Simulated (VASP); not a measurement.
# InAg2Bi (P1) in VASP: single point with r2SCAN

Aim: the single point of InAg2Bi with r2SCAN.

Program: VASP 6.6.1. These are calculated values, not measurements. Logs are shortened: lines on timing, memory, paths and dates and some standing lists are left out, and cuts for length are marked.

### Step 1. The cell of the first run

The typed cell holds 4 atoms: a = 4.998 Å, b = 5.017 Å, c = 5.115 Å, α = 59.17°, β = 59.24°, γ = 59.61°.

### Step 2. Single point, r2SCAN

The input, POSCAR:

```
InAg2Bi
1.0
    0.0546070500      3.5612921700      3.5062633100
    3.5801171500      0.0466502100      3.5142211700
    3.6224241400      3.6115560100      0.0043432200
In Bi Ag
1 1 2
Direct
    0.9889520000      0.9582650000      0.0603880000
    0.3817750000      0.5672320000      0.5578200000
    0.2325950000      0.3191200000      0.2262550000
    0.7121010000      0.7626490000      0.8092310000
```

The input, INCAR.step1:

```
SYSTEM = InAg2Bi
ALGO = Normal
EDIFF = 1E-5
ENCUT = 550
GGA = PE
GGA_COMPAT = .FALSE.
ISMEAR = -1
LASPH = .TRUE.
LCHARG = .FALSE.
LREAL = .FALSE.
LWAVE = .TRUE.
NBANDS = 33
NELM = 120
PREC = Accurate
SIGMA = 0.1
```

The input, INCAR.step2:

```
SYSTEM = InAg2Bi
ALGO = Normal
EDIFF = 1E-6
ENCUT = 550
GGA_COMPAT = .FALSE.
ISIF = 2
ISMEAR = -1
ISTART = 1
LASPH = .TRUE.
LCHARG = .TRUE.
LELF = .TRUE.
LMIXTAU = .TRUE.
LREAL = .FALSE.
LVHAR = .TRUE.
LWAVE = .FALSE.
METAGGA = R2SCAN
NBANDS = 33
NELM = 120
PREC = Accurate
SIGMA = 0.1
```

The input, KPOINTS:

```
Automatic mesh
0
Gamma
  5 5 4
  0.5 0 0.5
```

Potentials or basis: VASP PAW PBE potentials, release 64 (In_d, Bi_d, Ag).

Launch:

```bash
$ cat potpaw_PBE.64/In_d/POTCAR potpaw_PBE.64/Bi_d/POTCAR potpaw_PBE.64/Ag/POTCAR > POTCAR
$ cp INCAR.step1 INCAR
$ mpirun -np 1 vasp_std > vasp.out
$ cp INCAR.step2 INCAR
$ mpirun -np 1 vasp_std > vasp.out
```

OUTCAR:

```text
SYSTEM = InAg2Bi
   EDIFF = 1E-6
   ENCUT = 550
   ISIF = 2
   ISMEAR = -1
   ISTART = 1
   LASPH = .TRUE.
   LREAL = .FALSE.
   METAGGA = R2SCAN
   NELM = 120
   PREC = Accurate

 ion  position               nearest neighbor table
   1  0.989  0.958  0.060-   3 2.61   4 2.94   4 3.00   4 3.11   3 3.11   2 3.21   3 3.22   2 3.23
                             4 3.27   3 3.46   2 3.54   2 3.56   2 3.96   2 3.96
   2  0.382  0.567  0.558-   4 2.72   3 2.79   3 3.06   3 3.09   4 3.11   1 3.21   1 3.23   4 3.23
                             4 3.28   3 3.46   1 3.54   1 3.56   1 3.96   1 3.96
   3  0.233  0.319  0.226-   1 2.61   2 2.79   2 3.06   2 3.09   1 3.11   1 3.22   4 3.25   4 3.35
                             2 3.46   1 3.46   4 3.49
   4  0.712  0.763  0.809-   2 2.72   1 2.94   1 3.00   1 3.11   2 3.11   2 3.23   3 3.25   1 3.27
                             2 3.28   3 3.35   3 3.49

  LATTYP: Found a triclinic cell.
 ALAT       =     4.9995289336
 B/A-ratio  =     2.4325678231
 C/A-ratio  =     1.0231372003
 COS(alpha) =     0.0014985558
 COS(beta)  =     0.5118740578
 COS(gamma) =     0.8103904797

  Lattice vectors:

 A1 = (  -3.5678170900,  -0.0502638400,   3.5019200900)
 A2 = (  -7.0387201400,   7.0256702900,   7.0002255400)
 A3 = (  -3.6224241400,  -3.6115560100,  -0.0043432200)

Analysis of symmetry for initial positions (statically):
=====================================================================
 Subroutine PRICEL returns:
 Original cell was already a primitive cell.

 Routine SETGRP: Setting up the symmetry group for a
 triclinic supercell.

 Subroutine GETGRP returns: Found  1 space group operations
 (whereof  1 operations were pure point group operations)
 out of a pool of  2 trial point group operations.

The static configuration has the point symmetry C_1 .

Analysis of symmetry for dynamics (positions and initial velocities):
=====================================================================
 Subroutine PRICEL returns:
 Original cell was already a primitive cell.

 Routine SETGRP: Setting up the symmetry group for a
 triclinic supercell.

 Subroutine GETGRP returns: Found  1 space group operations
 (whereof  1 operations were pure point group operations)
 out of a pool of  2 trial point group operations.

The dynamic configuration has the point symmetry C_1 .

 Subroutine INISYM returns: Found  1 space group operations
[... 93 lines left out ...]
   ISTART =      1    job   : 0-new  1-cont  2-samecut
   ICHARG =      0    charge: 1-file 2-atom 10-const
   ISPIN  =      1    spin polarized calculation?
   LNONCOLLINEAR =      F non collinear calculations
   LSORBIT =      F    spin-orbit coupling
   LASPH  =      T    aspherical Exc in radial PAW
   ENCUT  =  550.0 eV  40.42 Ry    6.36 a.u.   9.56  9.59  9.78*2*pi/ulx,y,z
   NELM   =    120;   NELMIN=  2; NELMDL=  0     # of ELM steps
   EDIFF  = 0.1E-05   stopping-criterion for ELM
   LREAL  =      F    real-space projection
   EDIFFG = 0.1E-04   stopping-criterion for IOM
   NSW    =      0    number of steps for IOM
   IBRION =     -1    ionic relax: 0-MD 1-quasi-New 2-CG
   NFREE  =      0    steps in history (QN), initial steepest desc. (CG)
   ISIF   =      2    stress and relaxation
   ISYM   =      2    0-nonsym 1-usesym 2-fastsym
   POTIM  = 0.5000    time-step for ionic-motion
   TEBEG  =    0.0;   TEEND  =   0.0 temperature during run
   PSTRESS=    0.0 pullay stress
   NELECT =      50.0000    total number of electrons
   NUPDOWN=      -1.0000    fix difference up-down
   EMIN   =  10.00;   EMAX   =-10.00  energy-range for DOS
   EFERMI =   0.00;   METHOD = LEGACY
   ISMEAR =    -1;   SIGMA  =   0.10  broadening in eV -4-tet -1-fermi 0-gaus
   EFERMI_NEDOS =   21; number of points for ismear=-14 and -15
   IALGO  =     38    algorithm
   IMIX   =      4    mixing-type and parameters
     AMIX     =   0.40;   BMIX     =  1.00
     AMIX_MAG =   1.60;   BMIX_MAG =  1.00
  volume/ion in A,a.u.               =      22.33       150.71
  Fermi-wavevector in a.u.,A,eV,Ry     =   1.349169  2.549560 24.766107  1.820258
  Thomas-Fermi vector in A             =   2.476778
   LORBIT       =      0    0 simple, 1 ext, 2 COOP (PROOUT), +10 PAW based schemes
   METAGGA = R2SCAN    functional components
   LHFCALC =     F    Hartree Fock is set to
   AEXX    =    0.0000 exact exchange contribution
   IVDW    =     0    specifies the selected vdW correction
   LEPSILON=     F    determine dielectric tensor
   LRPA    =     F    only Hartree local field effects (RPA)
 non-spin polarized calculation
  energy-cutoff  :      550.00
  volume of cell :       89.33
 maximum number of plane-waves:      2637
 NGX is ok and might be reduce to    40
   NGX = 19   NGY = 19   NGZ = 19

 number of electron      50.0000000 magnetization

 Free energy of the ion-electron system (eV)
  ---------------------------------------------------
  ext. energy  EPLUGINS =         0.00000000
  ---------------------------------------------------
  free energy    TOTEN  =      -122.74320312 eV

  energy without entropy =     -122.70040872  energy(sigma->0) =     -122.72180592

 E-fermi :   8.4334     XC(G=0): -11.8688

 val. band max:        8.3795597262   @ k =  -0.1000   0.0000   0.1250
 cond. band min:       8.4674303130   @ k =  -0.1000   0.0000   0.3750
 fundamental gap:      0.0878705868
 Fermi energy:         8.4334475012

 k-point     1 :       0.1000    0.0000    0.1250
  band No.  band energies     occupation
      1     -15.2053      2.00000
      2     -15.1850      2.00000
      3     -15.1605      2.00000
      4     -15.1500      2.00000
      5     -15.1326      2.00000
      6      -6.8596      2.00000
[... 853 lines left out ...]
     32      15.9885      0.00000
     33      16.7357      0.00000

 [... further k-points ...]
[... 5 lines left out ...]
  --------------------------------------------------------------------------------------
  -------------------------------------------------------------------------------------
  Total        4.0423787      4.1541800      2.3351228      0.1074907     -0.4086159     -0.8943524
  in kB       72.5023920     74.5076134     41.8817726      1.9279070     -7.3287610    -16.0407251
  external PRESSURE =      62.9639260 kB  Pullay stress =       0.0000000 kB

 VOLUME and BASIS-vectors are now :
 -----------------------------------------------------------------------------
  energy-cutoff  :      550.00
  volume of cell :       89.33
      direct lattice vectors                 reciprocal lattice vectors
     0.054607050  3.561292170  3.506263310    -0.142076179  0.142331933  0.142850870
     3.580117150  0.046650210  3.514221170     0.141583564 -0.142180643  0.142207046
     3.622424140  3.611556010  0.004343220     0.138270009  0.138374473 -0.142699621

 POSITION                                       TOTAL-FORCE (eV/Angst)
 -----------------------------------------------------------------------------------
      3.70346      3.78474      6.83534         1.291549     -1.112066      0.682143
      4.07227      3.40067      3.33441        -1.065377      0.427838      0.716466
      1.97478      1.66036      1.93798        -0.577094      1.179572     -0.868483
      5.70064      5.49416      5.18045         0.350923     -0.495343     -0.530126
 -----------------------------------------------------------------------------------
    total drift:                               -0.000054     -0.000089     -0.000152

  FREE ENERGIE OF THE ION-ELECTRON SYSTEM (eV)
  ---------------------------------------------------
  free  energy   TOTEN  =      -122.7432031172 eV

  energy  without entropy=     -122.7004087189  energy(sigma->0) =     -122.72180592
```

OSZICAR.step1:

```text
N       E                     dE             d eps       ncg     rms          rms(c)
DAV:   1     0.506096717510E+03    0.50610E+03   -0.24741E+04  3308   0.198E+03
DAV:   2     0.348480390645E+02   -0.47125E+03   -0.45207E+03  3308   0.501E+02
DAV:   3    -0.100111858245E+02   -0.44859E+02   -0.43809E+02  3763   0.161E+02
DAV:   4    -0.115702668751E+02   -0.15591E+01   -0.15546E+01  3958   0.298E+01
DAV:   5    -0.116435607651E+02   -0.73294E-01   -0.73289E-01  5052   0.617E+00    0.715E+00
DAV:   6    -0.109737177334E+02    0.66984E+00   -0.27965E+00  3568   0.132E+01    0.549E+00
DAV:   7    -0.109550635768E+02    0.18654E-01   -0.16814E-01  3770   0.330E+00    0.297E+00
DAV:   8    -0.109443379633E+02    0.10726E-01   -0.27552E-02  4689   0.166E+00    0.279E-01
DAV:   9    -0.109434892209E+02    0.84874E-03   -0.36467E-03  3922   0.665E-01    0.155E-01
DAV:  10    -0.109434869340E+02    0.22869E-05   -0.78590E-04  3891   0.244E-01    0.367E-02
DAV:  11    -0.109434834094E+02    0.35246E-05   -0.37694E-05  3365   0.621E-02
   1 F= -.10943483E+02 E0= -.10919547E+02  d E =-.478729E-01
```

Run time: 18 min. Hardware: 1 thread of Intel Xeon 8259CL, shared host; peak memory 0.37 GiB.

Results:

```yaml
Free_energy: -122.7432 eV
Pressure: 6.3 GPa
Largest_force: 1.836 eV/Å
Band_gap_on_the_k_mesh: zero (bands 25 and 26 overlap by 0.39 eV)
```

Forces in eV/Å, atoms in the order of the input:
```
In   1.292 -1.112  0.682
Bi  -1.065  0.428  0.716
Ag  -0.577  1.180 -0.868
Ag   0.351 -0.495 -0.530
```

Levels at points of the mesh, in eV from the Fermi level:
| k point | band 23 | band 24 | band 25 | band 26 | band 27 | band 28 |
| --- | --- | --- | --- | --- | --- | --- |
| (0.10, 0.00, 0.12) | -0.97 | -0.59 | 0.14 | 1.28 | 1.64 | 2.38 |

Caveat: the k points lie up to 0.38 Å⁻¹ apart; the PAW data sets were made with another functional, which shifts forces and pressure a little; spin-orbit coupling is left out, which moves the levels of the heavy elements.

The gap in the log of VASP goes by the Fermi energy; the results here count the filled bands.